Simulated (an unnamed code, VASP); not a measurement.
# Ba3H8: VASP beside the unnamed code

```
Ba H
1.0
     6.18426    0.00000    0.00000
     0.00000    6.18426    0.00000
     0.00000    0.00000    6.18426
Ba H
3 8
Direct
  0.50000 0.00000 0.00000
  0.00000 0.50000 0.00000
  0.00000 0.00000 0.50000
  0.83219 0.00000 0.00000
  0.16781 0.00000 0.00000
  0.00000 0.83219 0.00000
  0.00000 0.16781 0.00000
  0.00000 0.00000 0.83219
  0.00000 0.00000 0.16781
  0.00000 0.00000 0.00000
  0.50000 0.50000 0.50000
```

Alike in both runs: task relaxation of cell and atoms; functional PBE; k mesh 4 × 4 × 4; occupations gaussian, width 0.1 eV; no spin polarisation.

|  | VASP | unnamed code |
| --- | --- | --- |
| version | VASP 6.6.1 | unnamed code |
| potentials or method | VASP PAW PBE potentials, release 64 (Ba_sv, H), cutoff 500 eV | scalar-relativistic, plane waves, PAW |
| valence electrons in the cell | 38 | 38 |

The unnamed code gave:

- gap on the k mesh at the Fermi level, each at its own relaxed structure (eV): none
- relaxed volume (Å³/atom): 32.26
- relaxed length of the cell vector where the two differ most in proportion (Å): 7.080

Problem. Which values does VASP return?

Solution. gap on the k mesh at the Fermi level, each at its own relaxed structure (eV): none; relaxed volume (Å³/atom): 32.67; relaxed length of the cell vector where the two differ most in proportion (Å): 7.110.

A gap of «none» marks a metal or a gap that the smearing closes.

Neither program's run includes spin-orbit coupling. Noted on VASP's run: the volume moved by over 15 %.

Time and hardware:

- unnamed code: 78 s of wall time on 1 thread of an Arm Neoverse N1, started by `dft run input.yaml --threads 1 --pin off --max-ram 2560MiB --backend cpu --events-out ev --progress --plain --runs-dir out`.

Each run was timed once on a shared host, so it is rough. The unnamed code's time covers its whole relaxation, of 6 steps. The unnamed code was a development build.
